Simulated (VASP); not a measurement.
Wanted: the native input for a VASP 6.6.1 run.

```yaml
Task: single point
Functional: PBEsol
Potentials_or_basis: VASP PAW PBE potentials, release 64 (Ni_sv_GW, O)
Cutoff: 700 eV
k_mesh: 12 × 12 × 6
Occupations: gaussian, width 0.05 eV
Spin: no spin polarisation
Dipole_correction: no
Further_INCAR_settings: ALGO = Normal; EDIFF = 1e-06; NBANDS = 22
```

The structure of NiO2 lies in POSCAR:

```
NiO2
1.0
    2.7839850047      0.0000000000      0.0000000000
   -1.3919925024      2.4110017378      0.0000000000
    0.0000000000      0.0000000000      4.9726140668
Ni O
1 2
Direct
    0.0000000000      0.0000000000      0.5000000000
    0.6666666667      0.3333333333      0.6373845568
    0.3333333333      0.6666666667      0.3626154432
```

This cell differs from its parent crystal: atoms shifted along a free coordinate, c/a of the conventional cell at fixed volume 1.7861.

One way to write it, as run:

INCAR

```
SYSTEM = NiO2
ALGO = Normal ; EDIFF = 1E-6
ENCUT = 700 ; GGA = PS
GGA_COMPAT = .False. ; ISIF = 2
ISMEAR = 0 ; LASPH = .True.
LCHARG = .True. ; LELF = .True.
LREAL = .False. ; LVHAR = .True.
LWAVE = .False. ; NBANDS = 22
NELM = 120 ; PREC = Accurate
SIGMA = 0.05
```

KPOINTS

```
k-points
0
Gamma
  12 12 6
  0 0 0
```

Potentials or basis: VASP PAW PBE potentials, release 64 (Ni_sv_GW, O).

Launch:

```bash
$ cat potpaw_PBE.64/Ni_sv_GW/POTCAR potpaw_PBE.64/O/POTCAR > POTCAR
$ mpirun -np 1 vasp_std > vasp.out
```

Results of the run:

```yaml
Pressure: 44.6 GPa
Largest_force: 5.735 eV/Å
Band_gap_on_the_k_mesh: 0.85 eV (least direct gap 1.38 eV)
```

Caveat: the stress differs along the axes, from 37 to 49 GPa; the PAW data sets were made with another functional, which shifts forces and pressure a little; the run has no spin polarisation.

It took 80 s on 1 thread of Intel(R) Xeon(R) Platinum 8375C CPU @ 2.90GHz (Ice Lake), with other jobs on the host, peak memory 0.27 GiB.
